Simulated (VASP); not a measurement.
# ZnF2 (P4_2/mnm) in VASP: single point with PBE

Aim: the single point of ZnF2 with PBE.

Program: VASP 6.6.1. These are calculated values, not measurements. Logs are shortened: lines on timing, memory, paths and dates and some standing lists are left out, and cuts for length are marked.

**1. The cell of the first run**

Symmetry: P4_2/mnm, No. 136, tetragonal system. The conventional cell has a = 4.704 Å, b = 4.704 Å, c = 3.134 Å, α = 90.00°, β = 90.00°, γ = 90.00°. Zn (site symmetry mmm) has 6 F at 2.02 to 2.04 Å within 2.7 Å. Within 2.7 Å of F (site symmetry m2m) lie 3 Zn at 2.02 to 2.04 Å and 1 F at 2.61 Å.

**2. Single point, PBE**

The input, INCAR:

```
ALGO = Normal ; EDIFF = 1E-6
ENCUT = 600 ; GGA = PE
GGA_COMPAT = F ; ISIF = 2
ISMEAR = 0 ; LASPH = T
LCHARG = F ; LREAL = F
LWAVE = F ; NBANDS = 35
NELM = 120 ; PREC = Accurate
SIGMA = 0.1
```

The input, KPOINTS:

```
k-points
0
Gamma
  4 4 6
```

The input, POSCAR:

```
ZnF2
1.0
    4.7038000000      0.0000000000      0.0000000000
    0.0000000000      4.7038000000      0.0000000000
    0.0000000000      0.0000000000      3.1336000000
Zn F
2 4
Direct
    0.0000000000      0.0000000000      0.0000000000
    0.5000000000      0.5000000000      0.5000000000
    0.3035000000      0.3035000000      0.0000000000
    0.1965000000      0.8035000000      0.5000000000
    0.6965000000      0.6965000000      0.0000000000
    0.8035000000      0.1965000000      0.5000000000
```

Potentials or basis: VASP PAW PBE potentials, release 64 (Zn, F).

Started as:

```sh
$ cat potpaw_PBE.64/Zn/POTCAR potpaw_PBE.64/F/POTCAR > POTCAR
$ mpirun -np 1 vasp_std > vasp.out
```

OUTCAR:

```text
EDIFF = 1E-6
   ENCUT = 600
   GGA = PE
   ISIF = 2
   ISMEAR = 0
   LASPH = T
   LREAL = F
   NELM = 120
   PREC = Accurate

 ion  position               nearest neighbor table
   1  0.000  0.000  0.000-   3 2.02   5 2.02   4 2.04   6 2.04   4 2.04   6 2.04
   2  0.500  0.500  0.500-   4 2.02   6 2.02   5 2.04   3 2.04   3 2.04   5 2.04
   3  0.303  0.303  0.000-   1 2.02   2 2.04   2 2.04
   4  0.197  0.803  0.500-   2 2.02   1 2.04   1 2.04
   5  0.697  0.697  0.000-   1 2.02   2 2.04   2 2.04
   6  0.803  0.197  0.500-   2 2.02   1 2.04   1 2.04

  LATTYP: Found a simple tetragonal cell.
 ALAT       =     4.7038000000
 C/A-ratio  =     0.6661847868

  Lattice vectors:

 A1 = (   4.7038000000,   0.0000000000,   0.0000000000)
 A2 = (   0.0000000000,   4.7038000000,   0.0000000000)
 A3 = (   0.0000000000,   0.0000000000,   3.1336000000)

Analysis of symmetry for initial positions (statically):
=====================================================================
 Subroutine PRICEL returns:
 Original cell was already a primitive cell.

 Routine SETGRP: Setting up the symmetry group for a
 simple tetragonal supercell.

 Subroutine GETGRP returns: Found 16 space group operations
 (whereof  8 operations were pure point group operations)
 out of a pool of 16 trial point group operations.

The static configuration has the point symmetry D_2h.
 The point group associated with its full space group is D_4h.

Analysis of symmetry for dynamics (positions and initial velocities):
=====================================================================
 Subroutine PRICEL returns:
 Original cell was already a primitive cell.

 Routine SETGRP: Setting up the symmetry group for a
 simple tetragonal supercell.

 Subroutine GETGRP returns: Found 16 space group operations
 (whereof  8 operations were pure point group operations)
 out of a pool of 16 trial point group operations.

The dynamic configuration has the point symmetry D_2h.
 The point group associated with its full space group is D_4h.

 Subroutine INISYM returns: Found 16 space group operations
 (whereof  8 operations are pure point group operations),
 and found     1 'primitive' translations

----------------------------------------------------------------------------------------

                                     Primitive cell

  volume of cell :      69.3332

  direct lattice vectors                    reciprocal lattice vectors
     4.703800000  0.000000000  0.000000000     0.212594073  0.000000000  0.000000000
     0.000000000  4.703800000  0.000000000     0.000000000  0.212594073  0.000000000
     0.000000000  0.000000000  3.133600000     0.000000000  0.000000000  0.319121777

  length of vectors
     4.703800000  4.703800000  3.133600000     0.212594073  0.212594073  0.319121777

  position of ions in fractional coordinates (direct lattice)
     0.000000000  0.000000000  0.000000000
     0.500000000  0.500000000  0.500000000
     0.303500000  0.303500000  0.000000000
     0.196500000  0.803500000  0.500000000
     0.696500000  0.696500000  0.000000000
     0.803500000  0.196500000  0.500000000

  ion indices of the primitive-cell ions
   primitive index   ion index
                 1           1
                 2           2
                 3           3
                 4           4
                 5           5
                 6           6

----------------------------------------------------------------------------------------

 KPOINTS: k-points

Automatic generation of k-mesh.
 Grid dimensions read from file:
 generate k-points for:    4    4    6

 Generating k-lattice:

  Cartesian coordinates                     Fractional coordinates (reciprocal lattice)
     0.053148518  0.000000000  0.000000000     0.250000000  0.000000000  0.000000000
     0.000000000  0.053148518  0.000000000     0.000000000  0.250000000  0.000000000
     0.000000000  0.000000000  0.053186963     0.000000000  0.000000000  0.166666667

  Length of vectors
     0.053148518  0.053148518  0.053186963

  Shift w.r.t. Gamma in fractional coordinates (k-lattice)
     0.000000000  0.000000000  0.000000000

 Subroutine IBZKPT returns following result:
 ===========================================

 Found     24 irreducible k-points:

 Following reciprocal coordinates:
            Coordinates               Weight
  0.000000  0.000000  0.000000      1.000000
  0.250000  0.000000  0.000000      4.000000
  0.500000  0.000000  0.000000      2.000000
  0.250000  0.250000  0.000000      4.000000
  0.500000  0.250000  0.000000      4.000000
  0.500000  0.500000  0.000000      1.000000
[... 16 lines left out ...]
  0.500000  0.250000  0.500000      4.000000
  0.500000  0.500000  0.500000      1.000000
   k-points           NKPTS =     24   k-points in BZ     NKDIM =     24   number of bands    NBANDS=     35
   number of dos      NEDOS =    301   number of ions     NIONS =      6
   total plane-waves  NPLWV =  44800
   dimension x,y,z NGX =    40 NGY =   40 NGZ =   28
   dimension x,y,z NGXF=    80 NGYF=   80 NGZF=   56
   ions per type =               2   4
   NGX,Y,Z   is equivalent  to a cutoff of  14.14, 14.14, 14.85 a.u.
   NGXF,Y,Z  is equivalent  to a cutoff of  28.27, 28.27, 29.71 a.u.
 SYSTEM =  unknown system
   PREC   = accura    normal or accurate (medium, high low for compatibility)
   ISTART =      0    job   : 0-new  1-cont  2-samecut
   ICHARG =      2    charge: 1-file 2-atom 10-const
   ISPIN  =      1    spin polarized calculation?
   LNONCOLLINEAR =      F non collinear calculations
   LSORBIT =      F    spin-orbit coupling
   LASPH  =      T    aspherical Exc in radial PAW
   ENCUT  =  600.0 eV  44.10 Ry    6.64 a.u.   9.39  9.39  6.26*2*pi/ulx,y,z
   NELM   =    120;   NELMIN=  2; NELMDL= -5     # of ELM steps
   EDIFF  = 0.1E-05   stopping-criterion for ELM
   LREAL  =      F    real-space projection
   EDIFFG = 0.1E-04   stopping-criterion for IOM
   NSW    =      0    number of steps for IOM
   IBRION =     -1    ionic relax: 0-MD 1-quasi-New 2-CG
   NFREE  =      0    steps in history (QN), initial steepest desc. (CG)
   ISIF   =      2    stress and relaxation
   ISYM   =      2    0-nonsym 1-usesym 2-fastsym
   POTIM  = 0.5000    time-step for ionic-motion
   TEBEG  =    0.0;   TEEND  =   0.0 temperature during run
   PSTRESS=    0.0 pullay stress
   NELECT =      52.0000    total number of electrons
   NUPDOWN=      -1.0000    fix difference up-down
   EMIN   =  10.00;   EMAX   =-10.00  energy-range for DOS
   EFERMI =   0.00;   METHOD = LEGACY
   ISMEAR =     0;   SIGMA  =   0.10  broadening in eV -4-tet -1-fermi 0-gaus
   EFERMI_NEDOS =   21; number of points for ismear=-14 and -15
   IALGO  =     38    algorithm
   IMIX   =      4    mixing-type and parameters
     AMIX     =   0.40;   BMIX     =  1.00
     AMIX_MAG =   1.60;   BMIX_MAG =  1.00
  volume/ion in A,a.u.               =      11.56        77.98
  Fermi-wavevector in a.u.,A,eV,Ry     =   1.487404  2.810785 30.101119  2.212370
  Thomas-Fermi vector in A             =   2.600569
   LORBIT       =      0    0 simple, 1 ext, 2 COOP (PROOUT), +10 PAW based schemes
   GGA     = PE    functional components
   LHFCALC =     F    Hartree Fock is set to
   AEXX    =    0.0000 exact exchange contribution
   IVDW    =     0    specifies the selected vdW correction
   LEPSILON=     F    determine dielectric tensor
   LRPA    =     F    only Hartree local field effects (RPA)
 non-spin polarized calculation
 Gauss-broadening in eV      SIGMA  =   0.10
  energy-cutoff  :      600.00
  volume of cell :       69.33
 maximum number of plane-waves:      2340
 NGX is ok and might be reduce to    40

 number of electron      52.0000006 magnetization

 Free energy of the ion-electron system (eV)
  ---------------------------------------------------
  ext. energy  EPLUGINS =         0.00000000
  ---------------------------------------------------
  free energy    TOTEN  =       -23.16367420 eV

  energy without entropy =      -23.16367420  energy(sigma->0) =      -23.16367420

 E-fermi :  -0.6121     XC(G=0): -10.2782

 val. band max:       -1.1185770756   @ k =   0.0000   0.0000   0.0000
 cond. band min:       2.3890744571   @ k =   0.0000   0.0000   0.0000
 fundamental gap:      3.5076515327
 Fermi energy:        -0.6121491464

 k-point     1 :       0.0000    0.0000    0.0000
  band No.  band energies     occupation
      1     -23.0185      2.00000
      2     -22.2409      2.00000
      3     -22.2409      2.00000
      4     -22.2084      2.00000
      5      -7.3694      2.00000
      6      -6.4815      2.00000
[... 27 lines left out ...]
     34      13.9137      0.00000
     35      13.9137      0.00000

 k-point     2 :       0.2500    0.0000    0.0000
  band No.  band energies     occupation
      1     -22.9247      2.00000
      2     -22.4131      2.00000
      3     -22.2219      2.00000
      4     -22.1611      2.00000
      5      -7.0771      2.00000
      6      -6.3940      2.00000
[... 27 lines left out ...]
     34      14.6653      0.00000
     35      14.9169      0.00000

 k-point     3 :       0.5000    0.0000    0.0000
  band No.  band energies     occupation
      1     -22.6856      2.00000
      2     -22.6856      2.00000
      3     -22.1807      2.00000
      4     -22.1807      2.00000
      5      -6.4688      2.00000
      6      -6.4688      2.00000
[... 27 lines left out ...]
     34      14.5307      0.00000
     35      15.5556      0.00000

 k-point     4 :       0.2500    0.2500    0.0000
  band No.  band energies     occupation
      1     -22.8434      2.00000
      2     -22.4530      2.00000
      3     -22.2631      2.00000
      4     -22.1703      2.00000
      5      -7.0110      2.00000
      6      -6.3647      2.00000
[... 27 lines left out ...]
     34      13.9586      0.00000
     35      14.9343      0.00000

 k-point     5 :       0.5000    0.2500    0.0000
  band No.  band energies     occupation
      1     -22.6428      2.00000
      2     -22.6428      2.00000
      3     -22.2267      2.00000
      4     -22.2267      2.00000
      5      -6.7299      2.00000
      6      -6.7299      2.00000
[... 638 lines left out ...]
 k-point    22 :       0.2500    0.2500    0.5000
  band No.  band energies     occupation
      1     -22.4354      2.00000
      2     -22.4038      2.00000
      3     -22.2474      2.00000
      4     -22.2138      2.00000
      5      -6.4669      2.00000
      6      -6.1887      2.00000
[... 27 lines left out ...]
     34      13.2680      0.00000
     35      13.9140      0.00000

 k-point    23 :       0.5000    0.2500    0.5000
  band No.  band energies     occupation
      1     -22.4078      2.00000
      2     -22.4078      2.00000
      3     -22.2406      2.00000
      4     -22.2406      2.00000
      5      -6.4882      2.00000
      6      -6.4882      2.00000
[... 27 lines left out ...]
     34      12.4431      0.00000
     35      15.0862      0.00000

 k-point    24 :       0.5000    0.5000    0.5000
  band No.  band energies     occupation
      1     -22.4137      2.00000
      2     -22.4137      2.00000
      3     -22.2319      2.00000
      4     -22.2319      2.00000
      5      -6.6376      2.00000
      6      -6.6376      2.00000
[... 27 lines left out ...]
     34      11.5610      0.00000
     35      16.0467      0.00000

------------------------ aborting loop because EDIFF is reached ----------------------------------------

  FORCE on cell =-STRESS in cart. coord.  units (eV):
  Direction    XX          YY          ZZ          XY          YZ          ZX
  --------------------------------------------------------------------------------------
  -------------------------------------------------------------------------------------
  Total        2.7531774      2.7531774      3.1746268      0.0000000      0.0000000      0.0000000
  in kB       63.6214432     63.6214432     73.3604526      0.0000000      0.0000000      0.0000000
  external PRESSURE =      66.8677797 kB  Pullay stress =       0.0000000 kB

 VOLUME and BASIS-vectors are now :
 -----------------------------------------------------------------------------
  energy-cutoff  :      600.00
  volume of cell :       69.33
      direct lattice vectors                 reciprocal lattice vectors
     4.703800000  0.000000000  0.000000000     0.212594073  0.000000000  0.000000000
     0.000000000  4.703800000  0.000000000     0.000000000  0.212594073  0.000000000
     0.000000000  0.000000000  3.133600000     0.000000000  0.000000000  0.319121777

 POSITION                                       TOTAL-FORCE (eV/Angst)
 -----------------------------------------------------------------------------------
      0.00000      0.00000      0.00000         0.000000      0.000000      0.000000
      2.35190      2.35190      1.56680         0.000000      0.000000      0.000000
      1.42760      1.42760      0.00000        -0.038134     -0.038134      0.000000
      0.92430      3.77950      1.56680         0.038134     -0.038134      0.000000
      3.27620      3.27620      0.00000         0.038134      0.038134     -0.000000
      3.77950      0.92430      1.56680        -0.038134      0.038134     -0.000000
 -----------------------------------------------------------------------------------
    total drift:                                0.000000     -0.000000     -0.000000

  FREE ENERGIE OF THE ION-ELECTRON SYSTEM (eV)
  ---------------------------------------------------
  free  energy   TOTEN  =       -23.1636742050 eV

  energy  without entropy=      -23.1636742050  energy(sigma->0) =      -23.16367420
```

Run time: 2 min. Hardware: 1 thread of Intel Xeon 8259CL, shared host; peak memory 0.22 GiB.

What came out:

| Property | Result |
| --- | --- |
| Free energy | -23.1637 eV |
| Pressure | 6.7 GPa |
| Largest force | 0.054 eV/Å |
| Band gap on the k mesh | 3.51 eV |

Forces on the atoms (eV/Å):
```
Zn   0.000  0.000  0.000
Zn   0.000  0.000  0.000
F   -0.038 -0.038  0.000
F    0.038 -0.038  0.000
F    0.038  0.038  0.000
F   -0.038  0.038  0.000
```

Caveat: the cell stands under pressure.
